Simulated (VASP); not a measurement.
Wanted: the native input for a VASP 6.6.1 run.

```yaml
Task: single point
Functional: PBE
Potentials_or_basis: VASP PAW PBE potentials, release 64 (Fe_sv, O)
Cutoff: 700 eV
k_mesh: 11 × 11 × 11
Occupations: gaussian, width 0.029 eV
Spin: collinear spin, ferromagnetic start
Starting_moments: "[3.0, 0.0] μB"
Dipole_correction: no
Further_INCAR_settings: ALGO = Normal; EDIFF = 1e-06; NBANDS = 22
```

The structure of FeO lies in POSCAR:

```
FeO
1.0
    1.5188209023      0.8768916568      2.5195772846
   -1.5188209023      0.8768916568      2.5195772846
    0.0000000000     -1.7537833136      2.5195772846
Fe O
1 1
Direct
    0.0000000000      0.0000000000      0.0000000000
    0.5000000000      0.5000000000      0.5000000000
```

These files were run (other wordings do the same):

INCAR

```
SYSTEM = FeO
  ALGO = Normal
  EDIFF = 1E-6
  ENCUT = 700
  GGA = PE
  GGA_COMPAT = .FALSE.
  ISIF = 2
  ISMEAR = 0
  ISPIN = 2
  LASPH = .TRUE.
  LCHARG = .FALSE.
  LMAXMIX = 4
  LORBIT = 11
  LREAL = .FALSE.
  LWAVE = .FALSE.
  MAGMOM = 3 0
  NBANDS = 22
  NELM = 200
  PREC = Accurate
  SIGMA = 0.028999999999999998
```

KPOINTS

```
k-points
0
G
  11 11 11
  0 0 0
```

Potentials or basis: VASP PAW PBE potentials, release 64 (Fe_sv, O).

The run is started by

```sh
$ cat potpaw_PBE.64/Fe_sv/POTCAR potpaw_PBE.64/O/POTCAR > POTCAR
$ mpirun -np 1 vasp_std > vasp.out
```

Results of the run:

```yaml
Pressure: -2.4 GPa
Band_gap_on_the_k_mesh: zero (filled and empty bands overlap)
Net_moment: 4.00 μB per cell
Site_moments: Fe +3.48; O +0.29 μB
Valence_electrons_inside_the_program's_atomic_spheres: Fe 13.61; O 4.99
```

Caveat: a cell with one magnetic atom can't hold antiferromagnetic order, which such compounds often take; semilocal functionals often make such compounds metallic where correlation or magnetic order opens a gap, which also shifts bond lengths.

Wall time 90 s on 1 thread of Intel(R) Xeon(R) 6975P-C (Granite Rapids), on a shared host, peak memory 0.27 GiB.
